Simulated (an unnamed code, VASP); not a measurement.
# One calculation of Be3CdO4, two programs

```
Be Cd O
1.0
     4.52282    0.00013   -0.00003
    -2.26138    3.95699    0.00005
     0.00003    0.00049    8.65812
Be Cd O
6 2 8
Direct
  0.97235 0.00000 0.99999
  0.67096 0.33315 0.92822
  0.33779 0.66682 0.07178
  0.97232 0.00002 0.50002
  0.33778 0.66685 0.42823
  0.67096 0.33318 0.57178
  0.33981 0.70507 0.75001
  0.63473 0.29493 0.24999
  0.63692 0.66852 0.95865
  0.96838 0.33144 0.04134
  0.31320 0.99997 0.99996
  0.63688 0.66855 0.54136
  0.96835 0.33148 0.45867
  0.31320 0.00003 0.50000
  0.76356 0.30068 0.75000
  0.46281 0.69931 0.25000
```

Change from the starting cell: cell x1, atoms moved at random (sigma 0.05 Å) and cell strained at random (1.5 %), then relaxed without symmetry.

Alike in both runs: functional PBE; k mesh 3 × 3 × 2; occupations gaussian, width 0.1 eV; no spin polarisation.

The unnamed code relaxed the structure, and its values are those at the end. VASP's run is a single point on that final structure, the one shown.

```csv
,VASP,unnamed code
version,VASP 6.6.1,unnamed code
potentials or method,"VASP PAW PBE potentials, release 64 (Be, Cd, O)","scalar-relativistic, plane waves, PAW"
plane-wave cutoff (eV),520,420
valence electrons in the cell,84,100
```

The unnamed code gave:

| Quantity | Value |
| --- | --- |
| gap on the k mesh at the Fermi level (eV) | 2.04 |
| least direct gap on the mesh (eV) | 2.19 |
| pressure (GPa) | 0.0 |
| rms of the force components (eV/Å) | 0.001 |

Estimate VASP's values.

gap on the k mesh at the Fermi level (eV): 2.03; least direct gap on the mesh (eV): 2.18; pressure (GPa): 0.5; rms of the force components (eV/Å): 0.016.

VASP's potentials hold 84 valence electrons a cell and the unnamed code's 100, so a difference there can come from the potentials and not from the codes.

The k mesh is coarse, so the values compare programs but aren't converged.

How long it took:

|  | unnamed code | VASP |
| --- | --- | --- |
| wall time | 59 s | not given |
| run on | 1 thread | 1 core |
| processor | Intel Xeon 6975P-C (Granite Rapids) | AMD EPYC 7571 |
| launch command | `dft run input.yaml --threads 1 --pin off --max-ram 2560MiB --backend cpu --events-out ev --progress --plain --runs-dir out` | `mpirun -np 1 vasp_std > vasp.out` |

Each run was timed once on a shared host, so it is rough. The unnamed code's time covers its whole relaxation, of 10 steps. The unnamed code was a development build.
